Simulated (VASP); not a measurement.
Set up this calculation in VASP 6.6.1, as the native input.

```yaml
Task: single point
Functional: PBE
Dispersion: D3(BJ)
Potentials_or_basis: VASP PAW PBE potentials, release 64 (N, Si, Mo_sv)
Cutoff: 520 eV
k_mesh: 15 × 15 × 1
Occupations: gaussian, width 0.04 eV
Spin: no spin polarisation
Dipole_correction: yes
Further_INCAR_settings: ALGO = Normal; EDIFF = 1e-06; NBANDS = 30; NELMDL = -8
```

The structure of Si2MoN4 lies in POSCAR:

```
Si2MoN4
1.0
    2.8158630561     -0.0000000286      0.0000000000
   -1.4079315033      2.4386089545      0.0000000000
    0.0000000000      0.0000000000     28.4982888751
N Si Mo
4 2 1
Direct
    0.3333333333      0.6666666667      0.5194574266
    1.0000000000      0.0000000000      0.5993652959
    1.0000000000      0.0000000000      0.6882927674
    0.3333333333      0.6666666667      0.7683502679
    1.0000000000      0.0000000000      0.5385922483
    1.0000000000      0.0000000000      0.7491518950
    0.6666666667      0.3333333333      0.6438442118
```

One way to write it, as run:

INCAR

```
PREC = Accurate
ENCUT = 520
EDIFF = 1E-6
ISMEAR = 0
SIGMA = 0.04
LREAL = False
LASPH = True
NELM = 120
ALGO = Normal
ISIF = 2
LWAVE = False
LCHARG = True
LDIPOL = True
IDIPOL = 3
DIPOL = 0.5 0.5 0.644
GGA = PE
IVDW = 12
LELF = True
LVHAR = True
LVACPOTAV = True
NBANDS = 30
GGA_COMPAT = False
NELMDL = -8
```

KPOINTS

```
Automatic mesh
0
Gamma
  15 15 1
```

Potentials or basis: VASP PAW PBE potentials, release 64 (N, Si, Mo_sv).

The run is started by

```bash
$ cat potpaw_PBE.64/N/POTCAR potpaw_PBE.64/Si/POTCAR potpaw_PBE.64/Mo_sv/POTCAR > POTCAR
$ mpirun -np 1 vasp_std > vasp.out
```

Results of the run:

```
Largest force              : 0.064 eV/Å
Band gap on the k mesh     : 2.49 eV (least direct gap 2.52 eV)
Dispersion energy per atom : -0.278 eV
```

Run time: 3.9 min on 1 thread of Intel Xeon 8481C (shared host), peak memory 0.43 GiB.
